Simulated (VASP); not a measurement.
# Si2C (P-3m1) in VASP: single point with PBE

Aim: the single point of Si2C with PBE.

All numbers are computed with VASP 6.6.1; they aren't measurements. Logs are shortened: lines on timing, memory, paths and dates and some standing lists are left out, and cuts for length are marked.

## (1) The cell of the first run

Symmetry: P-3m1, No. 164, trigonal system. The conventional cell has a = 2.995 Å, b = 2.995 Å, c = 4.501 Å, α = 90.00°, β = 90.00°, γ = 120.00°. Si (site symmetry 3m) has 3 C at 2.07 Å within 2.7 Å. Within 2.7 Å of C (site symmetry -3m) lie 6 Si at 2.07 Å.

The cell was generated, and may not be a known phase.

## (2) Single point, PBE, collinear spin

The input, INCAR:

```
  ALGO = Normal
  EDIFF = 1E-6
  ENCUT = 600
  GGA = PE
  GGA_COMPAT = False
  ISIF = 2
  ISMEAR = 0
  ISPIN = 2
  LASPH = True
  LCHARG = False
  LORBIT = 11
  LREAL = False
  LWAVE = False
  MAGMOM = 0 0 1
  NBANDS = 17
  NELM = 200
  PREC = Accurate
  SIGMA = 0.1
```

The input, KPOINTS:

```
k-points
0
Gamma
  6 6 4
```

The input, POSCAR:

```
Si2C
1.0
    2.9954164100      0.0000000000      0.0000000000
   -1.4977082000      2.5941067000      0.0000000000
    0.0000000000      0.0000000000      4.5012225700
Si C
2 1
Direct
    0.6666666700      0.3333333300      0.2467073100
    0.3333333300      0.6666666700      0.7532926900
    0.0000000000      0.0000000000      0.5000000000
```

Potentials or basis: VASP PAW PBE potentials, release 64 (Si, C).

Started as:

```sh
$ cat potpaw_PBE.64/Si/POTCAR potpaw_PBE.64/C/POTCAR > POTCAR
$ mpirun -np 1 vasp_std > vasp.out
```

OUTCAR:

```text
EDIFF = 1E-6
   ENCUT = 600
   GGA = PE
   ISIF = 2
   ISMEAR = 0
   ISPIN = 2
   LASPH = True
   LORBIT = 11
   LREAL = False
   NELM = 200
   PREC = Accurate

 ion  position               nearest neighbor table
   1  0.667  0.333  0.247-   3 2.07   3 2.07   3 2.07   2 2.81   2 2.81   2 2.81   2 2.86   2 2.86
                             2 2.86
   2  0.333  0.667  0.753-   3 2.07   3 2.07   3 2.07   1 2.81   1 2.81   1 2.81   1 2.86   1 2.86
                             1 2.86
   3  0.000  0.000  0.500-   1 2.07   2 2.07   2 2.07   1 2.07   1 2.07   2 2.07

  LATTYP: Found a hexagonal cell.
 ALAT       =     2.9954164100
 C/A-ratio  =     1.5027034488

  Lattice vectors:

 A1 = (   2.9954164100,   0.0000000000,   0.0000000000)
 A2 = (  -1.4977082000,   2.5941067000,   0.0000000000)
 A3 = (   0.0000000000,   0.0000000000,   4.5012225700)

Analysis of symmetry for initial positions (statically):
=====================================================================
 Subroutine PRICEL returns:
 Original cell was already a primitive cell.

 Routine SETGRP: Setting up the symmetry group for a
 hexagonal supercell.

 Subroutine GETGRP returns: Found 12 space group operations
 (whereof 12 operations were pure point group operations)
 out of a pool of 24 trial point group operations.

The static configuration has the point symmetry D_3d.

Analysis of symmetry for dynamics (positions and initial velocities):
=====================================================================
 Subroutine PRICEL returns:
 Original cell was already a primitive cell.

 Routine SETGRP: Setting up the symmetry group for a
 hexagonal supercell.

 Subroutine GETGRP returns: Found 12 space group operations
 (whereof 12 operations were pure point group operations)
 out of a pool of 24 trial point group operations.

The dynamic configuration has the point symmetry D_3d.

Analysis of structural, dynamic, and magnetic symmetry:
=====================================================================
 Subroutine PRICEL returns:
 Original cell was already a primitive cell.

 Routine SETGRP: Setting up the symmetry group for a
 hexagonal supercell.

 Subroutine GETGRP returns: Found 12 space group operations
 (whereof 12 operations were pure point group operations)
 out of a pool of 24 trial point group operations.

The overall configuration has the point symmetry D_3d.

 Subroutine INISYM returns: Found 12 space group operations
 (whereof 12 operations are pure point group operations),
 and found     1 'primitive' translations

----------------------------------------------------------------------------------------

                                     Primitive cell

  volume of cell :      34.9764

  direct lattice vectors                    reciprocal lattice vectors
     2.995416410  0.000000000  0.000000000     0.333843400  0.192744577  0.000000000
    -1.497708200  2.594106700  0.000000000     0.000000000  0.385489155  0.000000000
     0.000000000  0.000000000  4.501222570     0.000000000  0.000000000  0.222161865

  length of vectors
     2.995416410  2.995416402  4.501222570     0.385489154  0.385489155  0.222161865

  position of ions in fractional coordinates (direct lattice)
     0.666666670  0.333333330  0.246707310
     0.333333330  0.666666670  0.753292690
     0.000000000  0.000000000  0.500000000

  ion indices of the primitive-cell ions
   primitive index   ion index
                 1           1
                 2           2
                 3           3

----------------------------------------------------------------------------------------

 KPOINTS: k-points

Automatic generation of k-mesh.
 Grid dimensions read from file:
 generate k-points for:    6    6    4

 Generating k-lattice:

  Cartesian coordinates                     Fractional coordinates (reciprocal lattice)
     0.055640567  0.032124096  0.000000000     0.166666667 -0.000000000  0.000000000
     0.000000000  0.064248193  0.000000000     0.000000000  0.166666667  0.000000000
     0.000000000  0.000000000  0.055540466     0.000000000  0.000000000  0.250000000

  Length of vectors
     0.064248192  0.064248193  0.055540466

  Shift w.r.t. Gamma in fractional coordinates (k-lattice)
     0.000000000  0.000000000  0.000000000

 Subroutine IBZKPT returns following result:
 ===========================================

 Found     24 irreducible k-points:

 Following reciprocal coordinates:
            Coordinates               Weight
  0.000000  0.000000  0.000000      1.000000
  0.166667  0.000000  0.000000      6.000000
  0.333333  0.000000  0.000000      6.000000
  0.500000  0.000000  0.000000      3.000000
  0.166667  0.166667  0.000000      6.000000
  0.333333  0.166667  0.000000     12.000000
[... 16 lines left out ...]
  0.333333  0.166667  0.500000     12.000000
  0.333333  0.333333  0.500000      2.000000
   k-points           NKPTS =     24   k-points in BZ     NKDIM =     24   number of bands    NBANDS=     17
   number of dos      NEDOS =    301   number of ions     NIONS =      3
   total plane-waves  NPLWV =  20736
   dimension x,y,z NGX =    24 NGY =   24 NGZ =   36
   dimension x,y,z NGXF=    48 NGYF=   48 NGZF=   72
   ions per type =               2   1
   NGX,Y,Z   is equivalent  to a cutoff of  13.32, 13.32, 13.30 a.u.
   NGXF,Y,Z  is equivalent  to a cutoff of  26.64, 26.64, 26.59 a.u.
 SYSTEM =  unknown system
   PREC   = accura    normal or accurate (medium, high low for compatibility)
   ISTART =      0    job   : 0-new  1-cont  2-samecut
   ICHARG =      2    charge: 1-file 2-atom 10-const
   ISPIN  =      2    spin polarized calculation?
   LNONCOLLINEAR =      F non collinear calculations
   LSORBIT =      F    spin-orbit coupling
   LASPH  =      T    aspherical Exc in radial PAW
   ENCUT  =  600.0 eV  44.10 Ry    6.64 a.u.   5.98  5.98  8.99*2*pi/ulx,y,z
   NELM   =    200;   NELMIN=  2; NELMDL= -5     # of ELM steps
   EDIFF  = 0.1E-05   stopping-criterion for ELM
   LREAL  =      F    real-space projection
   EDIFFG = 0.1E-04   stopping-criterion for IOM
   NSW    =      0    number of steps for IOM
   IBRION =     -1    ionic relax: 0-MD 1-quasi-New 2-CG
   NFREE  =      0    steps in history (QN), initial steepest desc. (CG)
   ISIF   =      2    stress and relaxation
   ISYM   =      2    0-nonsym 1-usesym 2-fastsym
   POTIM  = 0.5000    time-step for ionic-motion
   TEBEG  =    0.0;   TEEND  =   0.0 temperature during run
   PSTRESS=    0.0 pullay stress
   NELECT =      12.0000    total number of electrons
   NUPDOWN=      -1.0000    fix difference up-down
   EMIN   =  10.00;   EMAX   =-10.00  energy-range for DOS
   EFERMI =   0.00;   METHOD = LEGACY
   ISMEAR =     0;   SIGMA  =   0.10  broadening in eV -4-tet -1-fermi 0-gaus
   EFERMI_NEDOS =   21; number of points for ismear=-14 and -15
   IALGO  =     38    algorithm
   IMIX   =      4    mixing-type and parameters
     AMIX     =   0.40;   BMIX     =  1.00
     AMIX_MAG =   1.60;   BMIX_MAG =  1.00
  volume/ion in A,a.u.               =      11.66        78.68
  Fermi-wavevector in a.u.,A,eV,Ry     =   1.146067  2.165753 17.870844  1.313470
  Thomas-Fermi vector in A             =   2.282753
   LORBIT       =     11    0 simple, 1 ext, 2 COOP (PROOUT), +10 PAW based schemes
   GGA     = PE    functional components
   LHFCALC =     F    Hartree Fock is set to
   AEXX    =    0.0000 exact exchange contribution
   IVDW    =     0    specifies the selected vdW correction
   LEPSILON=     F    determine dielectric tensor
   LRPA    =     F    only Hartree local field effects (RPA)
 spin polarized calculation
 Gauss-broadening in eV      SIGMA  =   0.10
  energy-cutoff  :      600.00
  volume of cell :       34.98
 maximum number of plane-waves:      1194
   NGX = 11   NGY = 11   NGZ = 17

 number of electron      12.0000000 magnetization      -0.0007602

 number of electron      12.0000000 magnetization       0.0001618

 Free energy of the ion-electron system (eV)
  ---------------------------------------------------
  ext. energy  EPLUGINS =         0.00000000
  ---------------------------------------------------
  free energy    TOTEN  =       -17.97067618 eV

  energy without entropy =      -17.96007957  energy(sigma->0) =      -17.96537787

 E-fermi :  10.5417     XC(G=0): -11.4542

 val. band max:       10.5181170246   @ k =   0.1667   0.1667   0.2500
 cond. band min:      10.5553472819   @ k =   0.3333   0.0000   0.0000
 fundamental gap:      0.0372302573
 Fermi energy:        10.5416963662

 spin component 1

 k-point     1 :       0.0000    0.0000    0.0000
  band No.  band energies     occupation
      1      -6.8755      1.00000
      2       0.8870      1.00000
      3       1.8763      1.00000
      4       8.2302      1.00000
      5       8.2302      1.00000
      6      14.2998      0.00000
[... 9 lines left out ...]
     16      21.7772      0.00000
     17      21.9673      0.00000

 k-point     2 :       0.1667    0.0000    0.0000
  band No.  band energies     occupation
      1      -6.3411      1.00000
      2       1.4182      1.00000
      3       2.3685      1.00000
      4       5.8190      1.00000
      5       7.4446      1.00000
      6      12.1703      0.00000
[... 9 lines left out ...]
     16      22.7446      0.00000
     17      23.2424      0.00000

 k-point     3 :       0.3333    0.0000    0.0000
  band No.  band energies     occupation
      1      -4.7863      1.00000
      2       1.5939      1.00000
      3       2.9606      1.00000
      4       4.2551      1.00000
      5       6.3590      1.00000
      6       9.4258      1.00000
[... 392 lines left out ...]
 k-point    23 :       0.3333    0.1667    0.5000
  band No.  band energies     occupation
      1      -3.0795      1.00000
      2       0.7423      1.00000
      3       1.8249      1.00000
      4       3.9639      1.00000
      5       5.1651      1.00000
      6       8.2997      1.00000
[... 9 lines left out ...]
     16      24.9509      0.00000
     17      26.0246      0.00000

 k-point    24 :       0.3333    0.3333    0.5000
  band No.  band energies     occupation
      1      -1.9893      1.00000
      2       1.1520      1.00000
      3       1.1520      1.00000
      4       3.8411      1.00000
      5       5.1062      1.00000
      6       5.1062      1.00000
[... 9 lines left out ...]
     16      24.3397      0.00000
     17      26.2125      0.00000
 Fermi energy:        10.5416963662

 spin component 2

 k-point     1 :       0.0000    0.0000    0.0000
  band No.  band energies     occupation
      1      -6.8754      1.00000
      2       0.8871      1.00000
      3       1.8764      1.00000
      4       8.2301      1.00000
      5       8.2301      1.00000
      6      14.3000      0.00000
[... 9 lines left out ...]
     16      21.7774      0.00000
     17      21.9675      0.00000

 k-point     2 :       0.1667    0.0000    0.0000
  band No.  band energies     occupation
      1      -6.3411      1.00000
      2       1.4183      1.00000
      3       2.3686      1.00000
      4       5.8190      1.00000
      5       7.4446      1.00000
      6      12.1704      0.00000
[... 9 lines left out ...]
     16      22.7448      0.00000
     17      23.2425      0.00000

 k-point     3 :       0.3333    0.0000    0.0000
  band No.  band energies     occupation
      1      -4.7863      1.00000
      2       1.5940      1.00000
      3       2.9606      1.00000
      4       4.2552      1.00000
      5       6.3590      1.00000
      6       9.4259      1.00000
[... 392 lines left out ...]
 k-point    23 :       0.3333    0.1667    0.5000
  band No.  band energies     occupation
      1      -3.0794      1.00000
      2       0.7424      1.00000
      3       1.8250      1.00000
      4       3.9639      1.00000
      5       5.1652      1.00000
      6       8.2998      1.00000
[... 9 lines left out ...]
     16      24.9512      0.00000
     17      26.0248      0.00000

 k-point    24 :       0.3333    0.3333    0.5000
  band No.  band energies     occupation
      1      -1.9894      1.00000
      2       1.1521      1.00000
      3       1.1521      1.00000
      4       3.8411      1.00000
      5       5.1064      1.00000
      6       5.1064      1.00000
[... 9 lines left out ...]
     16      24.3399      0.00000
     17      26.2127      0.00000

------------------------ aborting loop because EDIFF is reached ----------------------------------------

  FORCE on cell =-STRESS in cart. coord.  units (eV):
  Direction    XX          YY          ZZ          XY          YZ          ZX
  --------------------------------------------------------------------------------------
  -------------------------------------------------------------------------------------
  Total       -0.5451603     -0.5451603     -1.1075087     -0.0000000      0.0000000      0.0000000
  in kB      -24.9723407    -24.9723406    -50.7320259     -0.0000000      0.0000000      0.0000000
  external PRESSURE =     -33.5589024 kB  Pullay stress =       0.0000000 kB

 VOLUME and BASIS-vectors are now :
 -----------------------------------------------------------------------------
  energy-cutoff  :      600.00
  volume of cell :       34.98
      direct lattice vectors                 reciprocal lattice vectors
     2.995416410  0.000000000  0.000000000     0.333843400  0.192744577  0.000000000
    -1.497708200  2.594106700  0.000000000     0.000000000  0.385489155  0.000000000
     0.000000000  0.000000000  4.501222570     0.000000000  0.000000000  0.222161865

 POSITION                                       TOTAL-FORCE (eV/Angst)
 -----------------------------------------------------------------------------------
      1.49771      0.86470      1.11048        -0.000000      0.000000     -1.469753
     -0.00000      1.72940      3.39074         0.000000     -0.000000      1.469753
      0.00000      0.00000      2.25061         0.000000      0.000000      0.000000
 -----------------------------------------------------------------------------------
    total drift:                                0.000000      0.000000      0.000000

  FREE ENERGIE OF THE ION-ELECTRON SYSTEM (eV)
  ---------------------------------------------------
  free  energy   TOTEN  =       -17.9706761785 eV

  energy  without entropy=      -17.9600795698  energy(sigma->0) =      -17.96537787

 total charge

# of ion       s       p       d       tot
------------------------------------------
    1        0.809   0.720   0.000   1.530
    2        0.809   0.720   0.000   1.530
    3        0.849   1.561   0.000   2.410
--------------------------------------------------
tot          2.467   3.002   0.000   5.469

 magnetization (x)

# of ion       s       p       d       tot
------------------------------------------
    1        0.000   0.000   0.000   0.000
    2        0.000   0.000   0.000   0.000
    3        0.000  -0.000   0.000   0.000
--------------------------------------------------
tot          0.000   0.000   0.000   0.000
```

It took 30 s on 1 thread of Intel Xeon 8481C, shared host; peak memory 0.17 GiB.

What came out:

```
Free energy                                           : -17.9707 eV
Pressure                                              : -3.4 GPa
Largest force                                         : 1.470 eV/Å
Band gap on the k mesh                                : zero (filled and empty bands overlap)
Net moment                                            : 0.00 μB per cell
Valence electrons inside the program's atomic spheres : Si 1.53; C 2.41
```

Forces in eV/Å, atoms in the order of the input:
```
Si   0.000  0.000 -1.470
Si   0.000  0.000  1.470
C    0.000  0.000  0.000
```

Stress tensor (GPa, compression positive):
```
-2.50  0.00  0.00
 0.00 -2.50  0.00
 0.00  0.00 -5.07
```

Levels at points of the mesh, in eV from the Fermi level:
Spin up:
```tsv
k point	band 3	band 4	band 5	band 6	band 7	band 8	band 9	band 10
(0.00, 0.00, 0.00)	-8.67	-2.31	-2.31	3.76	3.76	3.88	4.74	8.15
(0.50, 0.00, 0.00)	-6.12	-4.60	-4.09	-3.68	-2.59	1.03	4.92	5.17
(0.00, 0.00, 0.50)	-2.83	-2.24	-2.24	-0.30	4.24	4.55	4.55	6.35
(0.50, 0.00, 0.50)	-7.90	-7.23	-4.43	-0.11	0.40	2.19	4.24	4.36
```
Spin down:
```
           k point  band 4  band 5  band 6  band 7  band 8  band 9
(0.00, 0.00, 0.00)   -2.31   -2.31    3.76    3.76    3.88    4.74
(0.50, 0.00, 0.00)   -4.60   -4.09   -3.68   -2.59    1.03    4.92
(0.00, 0.00, 0.50)   -2.24   -2.24   -0.30    4.24    4.55    4.55
(0.50, 0.00, 0.50)   -7.23   -4.43   -0.11    0.40    2.19    4.24
```

Caveat: the k points lie up to 0.40 Å⁻¹ apart, too coarse for converged energies and pressures of a metal; forces of over 1 eV/Å act on the atoms, so gaps and moduli don't describe the material at rest.

The gap in the log of VASP goes by the Fermi energy; the results here count the filled bands.